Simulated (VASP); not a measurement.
# MnS in VASP: further runs, part 2 of 2

VASP 6.6.1.

## Step 4: Single point, PBE+U, collinear spin, antiferromagnetic start (17.63 Å³/atom)

This run uses another cell than the first one, of 17.63 Å³/atom.

INCAR reads:

```
PREC = Accurate ; ENCUT = 520
EDIFF = 1E-6 ; ISMEAR = 0
SIGMA = 0.05 ; LREAL = F
LASPH = T ; NELM = 150
ALGO = Normal ; ISIF = 2
LWAVE = F ; LCHARG = T
ISPIN = 2 ; MAGMOM = 4.85 -4.85 0 0
LORBIT = 11 ; LMAXMIX = 4
LDAU = T ; LDAUTYPE = 2
LDAUL = 2 -1 ; LDAUU = 3.9 0
LDAUJ = 0 0 ; LDAUPRINT = 1
GGA = PE ; LELF = T
LVHAR = T ; NBANDS = 31
```

KPOINTS reads:

```
Automatic mesh
0
Gamma
  8 8 8
```

POSCAR reads:

```
MnS
1.0
   -2.5864045853     -2.5864045853      5.1944414280
   -5.1944414280     -2.5864045853      2.5864045853
   -2.5864045853     -5.1944414280      2.5864045853
Mn S
2 2
Direct
    0.0000000000      0.0000000000      0.0000000000
    0.5000000000      0.5000000000      0.5000000000
    1.2499999971     -0.7500000029     -0.7500000029
    1.7500000029     -0.2499999971     -0.2499999971
```

Potentials or basis: VASP PAW PBE potentials, release 64 (Mn_pv, S).

Run with:

```sh
$ cat potpaw_PBE.64/Mn_pv/POTCAR potpaw_PBE.64/S/POTCAR > POTCAR
$ mpirun -np 1 vasp_std > vasp.out
```

OUTCAR:

```text
PREC = Accurate
   ENCUT = 520
   EDIFF = 1E-6
   ISMEAR = 0
   LREAL = F
   LASPH = T
   NELM = 150
   ISIF = 2
   ISPIN = 2
   LORBIT = 11
   GGA = PE

 ion  position               nearest neighbor table
   1  0.000  0.000  0.000-   4 2.60   4 2.60   3 2.60   3 2.60   4 2.60   3 2.60
   2  0.500  0.500  0.500-   3 2.60   3 2.60   4 2.60   4 2.60   3 2.60   4 2.60
   3  0.250  0.250  0.250-   2 2.60   2 2.60   2 2.60   1 2.60   1 2.60   1 2.60
   4  0.750  0.750  0.750-   2 2.60   2 2.60   2 2.60   1 2.60   1 2.60   1 2.60

  LATTYP: Found a trigonal (rhomboedric) cell.
 ALAT       =     6.3530464430
 COS(alpha) =     0.8314753693

  Lattice vectors:

 A1 = (  -2.5864045853,  -2.5864045853,   5.1944414280)
 A2 = (  -5.1944414280,  -2.5864045853,   2.5864045853)
 A3 = (  -2.5864045853,  -5.1944414280,   2.5864045853)

Analysis of symmetry for initial positions (statically):
=====================================================================
 Subroutine PRICEL returns following result:

  LATTYP: Found a trigonal (rhomboedric) cell.
 ALAT       =     3.6730406836
 COS(alpha) =     0.4958311992
[... 12 lines left out ...]
 Subroutine GETGRP returns: Found 12 space group operations
 (whereof 12 operations were pure point group operations)
 out of a pool of 12 trial point group operations.

The static configuration has the point symmetry D_3d.

Analysis of symmetry for dynamics (positions and initial velocities):
=====================================================================
 Subroutine PRICEL returns following result:

  LATTYP: Found a trigonal (rhomboedric) cell.
 ALAT       =     3.6730406836
 COS(alpha) =     0.4958311992
[... 12 lines left out ...]
 Subroutine GETGRP returns: Found 12 space group operations
 (whereof 12 operations were pure point group operations)
 out of a pool of 12 trial point group operations.

The dynamic configuration has the point symmetry D_3d.

Analysis of structural, dynamic, and magnetic symmetry:
=====================================================================
 Subroutine PRICEL returns following result:

  LATTYP: Found a trigonal (rhomboedric) cell.
 ALAT       =     3.6730406836
 COS(alpha) =     0.4958311992
[... 12 lines left out ...]
 Subroutine GETGRP returns: Found 12 space group operations
 (whereof 12 operations were pure point group operations)
 out of a pool of 12 trial point group operations.

The overall configuration has the point symmetry D_3d.

 Subroutine INISYM returns: Found 12 space group operations
 (whereof 12 operations are pure point group operations),
 and found     2 'primitive' translations

[... 166 lines left out ...]
  o =  0.9518  v =  0.0000  0.0372  0.0000 -0.0372  0.9986  0.0000  0.0000  0.0000  0.0000  0.0000      0.0000  0.0000  0.0000  0.0000  0.0000  0.0000  0.0000  0.0000  0.0000  0.0000
  o =  0.9518  v = -0.0430 -0.0215  0.9986 -0.0215 -0.0000  0.0000  0.0000  0.0000  0.0000  0.0000      0.0000  0.0000  0.0000  0.0000  0.0000  0.0000  0.0000  0.0000  0.0000  0.0000

atom =   2  type =  1  l = 2

 onsite density matrix

spin component  1

  0.0162 -0.0000  0.0010 -0.0000  0.0000
 -0.0000  0.0162  0.0005  0.0000 -0.0009
  0.0010  0.0005  0.0913  0.0005 -0.0000
 -0.0000  0.0000  0.0005  0.0162  0.0009
  0.0000 -0.0009 -0.0000  0.0009  0.0913

spin component  2

  0.9311 -0.0001 -0.0009 -0.0001  0.0000
 -0.0001  0.9311 -0.0004  0.0001  0.0008
 -0.0009 -0.0004  0.9518 -0.0004  0.0000
 -0.0001  0.0001 -0.0004  0.9311 -0.0008
  0.0000  0.0008  0.0000 -0.0008  0.9518

 occupancies and eigenvectors

  o =  0.0162  v =  0.2065  0.7873 -0.0042 -0.5808  0.0159  0.0000  0.0000  0.0000  0.0000  0.0000      0.0000  0.0000  0.0000  0.0000  0.0000  0.0000  0.0000  0.0000  0.0000  0.0000
  o =  0.0162  v = -0.7898 -0.2161  0.0159 -0.5737  0.0042  0.0000  0.0000  0.0000  0.0000  0.0000      0.0000  0.0000  0.0000  0.0000  0.0000  0.0000  0.0000  0.0000  0.0000  0.0000
  o =  0.0163  v = -0.5774  0.5774  0.0000  0.5774 -0.0000  0.0000  0.0000  0.0000  0.0000  0.0000      0.0000  0.0000  0.0000  0.0000  0.0000  0.0000  0.0000  0.0000  0.0000  0.0000
  o =  0.0913  v =  0.0132  0.0044  0.9818  0.0088  0.1893  0.0000  0.0000  0.0000  0.0000  0.0000      0.0000  0.0000  0.0000  0.0000  0.0000  0.0000  0.0000  0.0000  0.0000  0.0000
  o =  0.0913  v = -0.0025 -0.0127 -0.1893  0.0101  0.9818  0.0000  0.0000  0.0000  0.0000  0.0000      0.0000  0.0000  0.0000  0.0000  0.0000  0.0000  0.0000  0.0000  0.0000  0.0000
  o =  0.9309  v =  0.0000  0.0000  0.0000  0.0000  0.0000  0.7635  0.1339  0.0493  0.6296  0.0185      0.0000  0.0000  0.0000  0.0000  0.0000  0.0000  0.0000  0.0000  0.0000  0.0000
  o =  0.9309  v =  0.0000  0.0000  0.0000  0.0000  0.0000  0.2862  0.8043  0.0185 -0.5181 -0.0493      0.0000  0.0000  0.0000  0.0000  0.0000  0.0000  0.0000  0.0000  0.0000  0.0000
  o =  0.9312  v =  0.0000  0.0000  0.0000  0.0000  0.0000  0.5774 -0.5774 -0.0000 -0.5774  0.0000      0.0000  0.0000  0.0000  0.0000  0.0000  0.0000  0.0000  0.0000  0.0000  0.0000
  o =  0.9518  v =  0.0000  0.0000  0.0000  0.0000  0.0000  0.0000  0.0372  0.0000 -0.0372  0.9986      0.0000  0.0000  0.0000  0.0000  0.0000  0.0000  0.0000  0.0000  0.0000  0.0000
  o =  0.9518  v =  0.0000  0.0000  0.0000  0.0000  0.0000 -0.0430 -0.0215  0.9986 -0.0215 -0.0000      0.0000  0.0000  0.0000  0.0000  0.0000  0.0000  0.0000  0.0000  0.0000  0.0000

 number of electron      38.0000013 magnetization      -0.0000000

 Free energy of the ion-electron system (eV)
  ---------------------------------------------------
  ext. energy  EPLUGINS =         0.00000000
  ---------------------------------------------------
  free energy    TOTEN  =       -26.05302306 eV

  energy without entropy =      -26.05302306  energy(sigma->0) =      -26.05302306

 E-fermi :   6.1515     XC(G=0): -10.6140

 val. band max:        5.8304281747   @ k =   0.5000   0.5000   0.5000
 cond. band min:       8.1041682907   @ k =   0.5000   0.5000  -0.0000
 fundamental gap:      2.2737401160
 Fermi energy:         6.1515141873

 spin component 1

 k-point     1 :       0.0000    0.0000    0.0000
  band No.  band energies     occupation
      1     -44.1588      1.00000
      2     -44.1520      1.00000
      3     -44.1520      1.00000
      4     -39.3278      1.00000
      5     -39.3274      1.00000
      6     -39.3274      1.00000
[... 1625 lines left out ...]
     30      14.1374      0.00000
     31      14.4659      0.00000

 [... further k-points ...]

------------------------ aborting loop because EDIFF is reached ----------------------------------------

  FORCE on cell =-STRESS in cart. coord.  units (eV):
  Direction    XX          YY          ZZ          XY          YZ          ZX
  --------------------------------------------------------------------------------------
  -------------------------------------------------------------------------------------
  Total        1.2082856      1.2082856      1.2082856     -0.0035298      0.0035298      0.0035298
  in kB       27.4529580     27.4529580     27.4529580     -0.0801987      0.0801987      0.0801987
  external PRESSURE =      27.4529580 kB  Pullay stress =       0.0000000 kB

 VOLUME and BASIS-vectors are now :
 -----------------------------------------------------------------------------
  energy-cutoff  :      520.00
  volume of cell :       70.52
      direct lattice vectors                 reciprocal lattice vectors
    -2.586404585 -2.586404585  5.194441428     0.095657526  0.095657526  0.287772641
    -5.194441428 -2.586404585  2.586404585    -0.287772641  0.095657526 -0.095657526
    -2.586404585 -5.194441428  2.586404585     0.095657526 -0.287772641 -0.095657526

 POSITION                                       TOTAL-FORCE (eV/Angst)
 -----------------------------------------------------------------------------------
      0.00000      0.00000      0.00000         0.000000     -0.000000      0.000000
     -5.18363     -5.18363      5.18363         0.000000     -0.000000      0.000000
     -2.59181     -2.59181      2.59181         0.000000      0.000000      0.000000
     -7.77544     -7.77544      7.77544        -0.000000      0.000000     -0.000000
 -----------------------------------------------------------------------------------
    total drift:                                0.000000      0.000000     -0.000000

  FREE ENERGIE OF THE ION-ELECTRON SYSTEM (eV)
  ---------------------------------------------------
  free  energy   TOTEN  =       -26.0530230621 eV

  energy  without entropy=      -26.0530230621  energy(sigma->0) =      -26.05302306

 total charge

# of ion       s       p       d       tot
------------------------------------------
    1        0.215   6.167   4.910  11.292
    2        0.215   6.167   4.910  11.292
    3        1.321   2.459   0.000   3.779
    4        1.321   2.459   0.000   3.779
--------------------------------------------------
tot          3.071  17.251   9.820  30.142

 magnetization (x)

# of ion       s       p       d       tot
------------------------------------------
    1        0.025   0.021   4.457   4.502
    2       -0.025  -0.021  -4.457  -4.502
    3        0.000   0.000   0.000   0.000
    4        0.000   0.000   0.000   0.000
--------------------------------------------------
tot          0.000   0.000   0.000   0.000
```

Run time: 4.2 min. Hardware: 1 thread of Intel Xeon 6975P-C (Granite Rapids), shared host; peak memory 0.53 GiB.

What came out:

- Free energy: -26.0530 eV
- Pressure: 2.7 GPa
- Band gap on the k mesh: 2.27 eV
- Net moment: 0.00 μB per cell
- Site moments: Mn +4.50, -4.50; S +0.00 μB
- Valence electrons inside the program's atomic spheres: Mn 11.29; S 3.78

Levels at points of the mesh, in eV from the valence-band top:
Spin up:
```
           k point  band 17  band 18  band 19  band 20  band 21  band 22
(0.00, 0.00, 0.00)    -0.77    -0.77    -0.71     3.11     3.24     3.24
(0.50, 0.00, 0.00)    -2.29    -1.29    -0.80     2.46     3.71     3.95
(0.50, 0.50, 0.00)    -2.32    -0.77    -0.52     2.27     2.44     4.00
(0.50, 0.50, 0.50)    -1.61     0.00     0.00     2.87     3.13     3.13
```
Spin down:
```
           k point  band 15  band 16  band 17  band 18  band 19  band 20  band 21  band 22  band 23  band 24
(0.00, 0.00, 0.00)    -0.91    -0.91    -0.77    -0.77    -0.71     3.11     3.24     3.24     3.35     3.94
(0.50, 0.00, 0.00)    -3.17    -3.10    -2.29    -1.29    -0.80     2.46     3.71     3.95     4.07     4.17
(0.50, 0.50, 0.00)    -3.37    -2.38    -2.32    -0.77    -0.52     2.27     2.44     4.00     4.00     4.10
(0.50, 0.50, 0.50)    -2.72    -1.61    -1.61     0.00     0.00     2.87     3.13     3.13     3.94     3.94
```

Eigenvalues of the final occupation matrices:
```csv
site,spin,trace,eigenvalues
site 1 d,1,4.70,0.93 0.93 0.93 0.95 0.95
site 1 d,2,0.23,0.02 0.02 0.02 0.09 0.09
site 2 d,1,0.23,0.02 0.02 0.02 0.09 0.09
site 2 d,2,4.70,0.93 0.93 0.93 0.95 0.95
```

Caveat: the antiferromagnetic order is the one typed at the start, and another may lie lower. The state reached can hang on the start; a lower one may exist.
